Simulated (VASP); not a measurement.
# BaCd3Se4 (P4/mmm) in VASP: relaxation of cell and atoms with PBE

Aim: the relaxation of cell and atoms of BaCd3Se4 with PBE.

Program: VASP 6.6.1. These are calculated values, not measurements. Logs are shortened: lines on timing, memory, paths and dates and some standing lists are left out, and cuts for length are marked.

### 1 The cell of the first run

It takes space group P4/mmm (No. 123, tetragonal). Conventional cell: a = 5.474 Å, b = 5.474 Å, c = 8.984 Å, α = 90.00°, β = 90.00°, γ = 90.00°. Ba (site symmetry 4/mmm) has 2 Se at 2.11 Å and 4 Cd at 2.74 Å within 2.8 Å. Cd (site symmetry mmm) has 2 Ba at 2.74 Å and 6 Se at 2.74 to 3.46 Å within 3.6 Å. Within 5.5 Å of Cd (site symmetry 4/mmm) lie 14 Se at 3.87 to 4.54 Å and 12 Cd at 5.26 to 5.47 Å. Se (site symmetry 4mm) has 1 Ba at 2.11 Å and 1 Se at 2.38 Å within 2.8 Å. Se (site symmetry 4/mmm) has 2 Se at 2.38 Å within 3.1 Å. Within 3.6 Å of Se (site symmetry 4/mmm) lie 4 Cd at 2.74 Å.

The cell was generated, and may not be a known phase.

### 2 Relaxation of cell and atoms, PBE

INCAR

```
SYSTEM = BaCd3Se4
PREC = Accurate
ENCUT = 600
EDIFF = 1E-7
ISMEAR = 0
SIGMA = 0.15
LREAL = .FALSE.
LASPH = .TRUE.
NELM = 60
ALGO = Normal
ISIF = 3
LWAVE = .FALSE.
LCHARG = .FALSE.
GGA = PE
IBRION = 2
NSW = 36
EDIFFG = -0.08
```

KPOINTS

```
regular mesh
0
G
  2 2 2
  0 0 0
```

POSCAR

```
BaCd3Se4
1.0
    5.4738044800      0.0000000000      0.0000000000
    0.0000000000      5.4738044800      0.0000000000
    0.0000000000      0.0000000000      8.9837812400
Ba Cd Se
1 3 4
Direct
    0.5000000000      0.5000000000      0.5000000000
    0.0000000000      0.5000000000      0.5000000000
    0.5000000000      0.0000000000      0.5000000000
    0.0000000000      0.0000000000      0.0000000000
    0.5000000000      0.5000000000      0.7352973800
    0.5000000000      0.5000000000      0.2647026200
    0.5000000000      0.5000000000      0.0000000000
    0.0000000000      0.0000000000      0.5000000000
```

Potentials or basis: VASP PAW PBE potentials, release 64 (Ba_sv, Cd, Se).

Launch:

```bash
$ cat potpaw_PBE.64/Ba_sv/POTCAR potpaw_PBE.64/Cd/POTCAR potpaw_PBE.64/Se/POTCAR > POTCAR
$ mpirun -np 1 vasp_std > vasp.out
```

OUTCAR:

```text
SYSTEM = BaCd3Se4
   PREC = Accurate
   ENCUT = 600
   EDIFF = 1E-7
   ISMEAR = 0
   LREAL = .FALSE.
   LASPH = .TRUE.
   NELM = 60
   ISIF = 3
   GGA = PE
   IBRION = 2
   NSW = 36
   EDIFFG = -0.08

 ion  position               nearest neighbor table
   1  0.500  0.500  0.500-   5 2.11   6 2.11   2 2.74   3 2.74   3 2.74   2 2.74
   2  0.000  0.500  0.500-   1 2.74   8 2.74   8 2.74   1 2.74
   3  0.500  0.000  0.500-   1 2.74   8 2.74   1 2.74   8 2.74
   4  0.000  0.000  0.000-
   5  0.500  0.500  0.735-   1 2.11   7 2.38
   6  0.500  0.500  0.265-   1 2.11   7 2.38
   7  0.500  0.500  0.000-   5 2.38   6 2.38
   8  0.000  0.000  0.500-   2 2.74   3 2.74   2 2.74   3 2.74

  LATTYP: Found a simple tetragonal cell.
 ALAT       =     5.4738044800
 C/A-ratio  =     1.6412316649

  Lattice vectors:

 A1 = (   5.4738044800,   0.0000000000,   0.0000000000)
 A2 = (   0.0000000000,   5.4738044800,   0.0000000000)
 A3 = (   0.0000000000,   0.0000000000,   8.9837812400)

Analysis of symmetry for initial positions (statically):
=====================================================================
 Subroutine PRICEL returns:
 Original cell was already a primitive cell.

 Routine SETGRP: Setting up the symmetry group for a
 simple tetragonal supercell.

 Subroutine GETGRP returns: Found 16 space group operations
 (whereof 16 operations were pure point group operations)
 out of a pool of 16 trial point group operations.

The static configuration has the point symmetry D_4h.

Analysis of symmetry for dynamics (positions and initial velocities):
=====================================================================
 Subroutine PRICEL returns:
 Original cell was already a primitive cell.

 Routine SETGRP: Setting up the symmetry group for a
 simple tetragonal supercell.

 Subroutine GETGRP returns: Found 16 space group operations
 (whereof 16 operations were pure point group operations)
 out of a pool of 16 trial point group operations.

The dynamic configuration has the point symmetry D_4h.

 Subroutine INISYM returns: Found 16 space group operations
 (whereof 16 operations are pure point group operations),
 and found     1 'primitive' translations

----------------------------------------------------------------------------------------

                                     Primitive cell

  volume of cell :     269.1769

  direct lattice vectors                    reciprocal lattice vectors
     5.473804480  0.000000000  0.000000000     0.182688294  0.000000000  0.000000000
     0.000000000  5.473804480  0.000000000     0.000000000  0.182688294  0.000000000
     0.000000000  0.000000000  8.983781240     0.000000000  0.000000000  0.111311704

  length of vectors
[... 76 lines left out ...]
   LREAL  =      F    real-space projection
   EDIFFG = -.8E-01   stopping-criterion for IOM
   NSW    =     36    number of steps for IOM
   IBRION =      2    ionic relax: 0-MD 1-quasi-New 2-CG
   NFREE  =      1    steps in history (QN), initial steepest desc. (CG)
   ISIF   =      3    stress and relaxation
   ISYM   =      2    0-nonsym 1-usesym 2-fastsym
   POTIM  = 0.5000    time-step for ionic-motion
   TEBEG  =    0.0;   TEEND  =   0.0 temperature during run
   PSTRESS=    0.0 pullay stress
   NELECT =      70.0000    total number of electrons
   NUPDOWN=      -1.0000    fix difference up-down
   EMIN   =  10.00;   EMAX   =-10.00  energy-range for DOS
   EFERMI =   0.00;   METHOD = LEGACY
   ISMEAR =     0;   SIGMA  =   0.15  broadening in eV -4-tet -1-fermi 0-gaus
   EFERMI_NEDOS =   21; number of points for ismear=-14 and -15
   IALGO  =     38    algorithm
   IMIX   =      4    mixing-type and parameters
     AMIX     =   0.40;   BMIX     =  1.00
     AMIX_MAG =   1.60;   BMIX_MAG =  1.00
  volume/ion in A,a.u.               =      33.65       227.06
  Fermi-wavevector in a.u.,A,eV,Ry     =   1.044949  1.974667 14.856441  1.091918
  Thomas-Fermi vector in A             =   2.179723
   LORBIT       =      0    0 simple, 1 ext, 2 COOP (PROOUT), +10 PAW based schemes
   GGA     = PE    functional components
   LHFCALC =     F    Hartree Fock is set to
   AEXX    =    0.0000 exact exchange contribution
   IVDW    =     0    specifies the selected vdW correction
   LEPSILON=     F    determine dielectric tensor
   LRPA    =     F    only Hartree local field effects (RPA)
 conjugate gradient relaxation of ions
 non-spin polarized calculation
 Gauss-broadening in eV      SIGMA  =   0.15
  energy-cutoff  :      600.00
  volume of cell :      269.18
 maximum number of plane-waves:      9000
 NGX is ok and might be reduce to    48

--------------------------------------- Ionic step        1  -------------------------------------------

 number of electron      70.0000000 magnetization

 Free energy of the ion-electron system (eV)
  ---------------------------------------------------
  ext. energy  EPLUGINS =         0.00000000
  ---------------------------------------------------
  free energy    TOTEN  =        -6.20893856 eV

  energy without entropy =       -6.14790624  energy(sigma->0) =       -6.17842240

 E-fermi :   1.0755     XC(G=0):  -8.0353

 val. band max:        1.0475591953   @ k =   0.5000   0.0000   0.0000
 cond. band min:       1.2157603993   @ k =   0.5000   0.0000   0.5000
 fundamental gap:      0.1682012040
 Fermi energy:         1.0755084778

 k-point     1 :       0.0000    0.0000    0.0000
  band No.  band energies     occupation
      1     -27.7984      2.00000
      2     -17.3050      2.00000
      3     -13.0668      2.00000
      4     -12.9916      2.00000
      5     -12.9916      2.00000
      6     -12.5944      2.00000
[... 378 lines left out ...]
  FREE ENERGIE OF THE ION-ELECTRON SYSTEM (eV)
  ---------------------------------------------------
  free  energy   TOTEN  =       -14.1603873314 eV

  energy  without entropy=      -14.0324196853  energy(sigma->0) =      -14.09640351

[... ionic steps 4 to 11 ...]

--------------------------------------- Ionic step       12  -------------------------------------------

 number of electron      70.0000025 magnetization

------------------------ aborting loop because EDIFF is reached ----------------------------------------
[... 79 lines left out ...]
--------------------------------------- Ionic step       14  -------------------------------------------

 number of electron      70.0000031 magnetization

 Free energy of the ion-electron system (eV)
  ---------------------------------------------------
  ext. energy  EPLUGINS =         0.00000000
  ---------------------------------------------------
  free energy    TOTEN  =       -15.73362631 eV

  energy without entropy =      -15.56646766  energy(sigma->0) =      -15.65004699

 E-fermi :  -1.3793     XC(G=0):  -6.2389

 val. band max:       -1.4216248546   @ k =   0.5000   0.0000   0.5000
 cond. band min:      -1.3738917112   @ k =   0.5000   0.0000   0.5000
 fundamental gap:      0.0477331434
 Fermi energy:        -1.3792791243

 k-point     1 :       0.0000    0.0000    0.0000
  band No.  band energies     occupation
      1     -29.5177      2.00000
      2     -15.0505      2.00000
      3     -15.0493      2.00000
      4     -14.9593      2.00000
      5     -14.9593      2.00000
      6     -13.4265      2.00000
[... 294 lines left out ...]
  FREE ENERGIE OF THE ION-ELECTRON SYSTEM (eV)
  ---------------------------------------------------
  free  energy   TOTEN  =       -15.7336263119 eV

  energy  without entropy=      -15.5664676600  energy(sigma->0) =      -15.65004699

 reached required accuracy - stopping structural energy minimisation
```

It took 37 min on 1 thread of Intel Xeon 8259CL, shared host; peak memory 0.47 GiB.

Results:

* Free energy: -15.7336 eV
* Relaxed volume: 54.59 Å³/atom
* Relaxed cell: a = 6.339 Å, b = 6.339 Å, c = 10.870 Å, α = 90.00°, β = 90.00°, γ = 90.00°
* Space group after relaxing (to 0.1 Å): P4/mmm (No. 123)
* Energy gained by relaxing: 1190.6 meV/atom
* Ionic steps: 14
* Pressure after relaxing: -0.1 GPa
* Largest force after relaxing: 0.006 eV/Å
* Band gap on the k mesh: zero (bands 35 and 36 overlap by 0.14 eV)

Forces on the atoms (eV/Å):
```
Ba   0.000  0.000  0.000
Cd   0.000  0.000  0.000
Cd   0.000  0.000  0.000
Cd   0.000  0.000  0.000
Se   0.000  0.000 -0.006
Se   0.000  0.000  0.006
Se   0.000  0.000  0.000
Se   0.000  0.000  0.000
```

Stress tensor (GPa, compression positive):
```
-0.11  0.00  0.00
 0.00 -0.11  0.00
 0.00  0.00 -0.01
```

The path:
| step | energy change (eV) | largest force (eV/Å) | pressure (GPa) | volume (Å³) |
| --- | --- | --- | --- | --- |
| 1 | 0.0000 | 14.7442 | 22.23 | 269.18 |
| 2 | -7.8838 | 0.4800 | 0.08 | 479.07 |
| 3 | -7.9514 | 0.3763 | 0.18 | 468.66 |
| 4 | -8.0194 | 0.2696 | 0.28 | 458.81 |
| 5 | -8.5775 | 1.1599 | 3.24 | 358.05 |
| 6 | -8.5511 | 0.9503 | 2.04 | 382.80 |
| 7 | -8.5877 | 1.1085 | 2.65 | 369.28 |
| 8 | -9.2764 | 0.4222 | 0.43 | 412.12 |
| 9 | -9.3926 | 0.1355 | -0.28 | 435.48 |
| 10 | -9.4058 | 0.0230 | -0.53 | 445.90 |
| 11 | -9.4924 | 0.5604 | 0.06 | 437.98 |
| 12 | -9.4927 | 0.5271 | 0.03 | 438.42 |
| 13 | -9.5144 | 0.3044 | -0.02 | 437.70 |
| 14 | -9.5247 | 0.0058 | -0.08 | 436.73 |

Final structure:
```
CELL_PARAMETERS angstrom
6.33851 0.00000 0.00000
0.00000 6.33851 0.00000
0.00000 0.00000 10.87025
ATOMIC_POSITIONS crystal
Ba 0.50000 0.50000 0.50000
Cd 0.00000 0.50000 0.50000
Cd 0.50000 0.00000 0.50000
Cd 0.00000 0.00000 0.00000
Se 0.50000 0.50000 0.77710
Se 0.50000 0.50000 0.22290
Se 0.50000 0.50000 0.00000
Se 0.00000 0.00000 0.50000
```

Caveat: the k points lie up to 0.50 Å⁻¹ apart in the final cell; the volume moved by over 15 % at a fixed basis, so the end points are rough; semilocal functionals underestimate gaps, and a narrow one can read as zero; spin-orbit coupling is left out, which moves the levels of the heavy elements.

The gap in the log of VASP goes by the Fermi energy; the results here count the filled bands.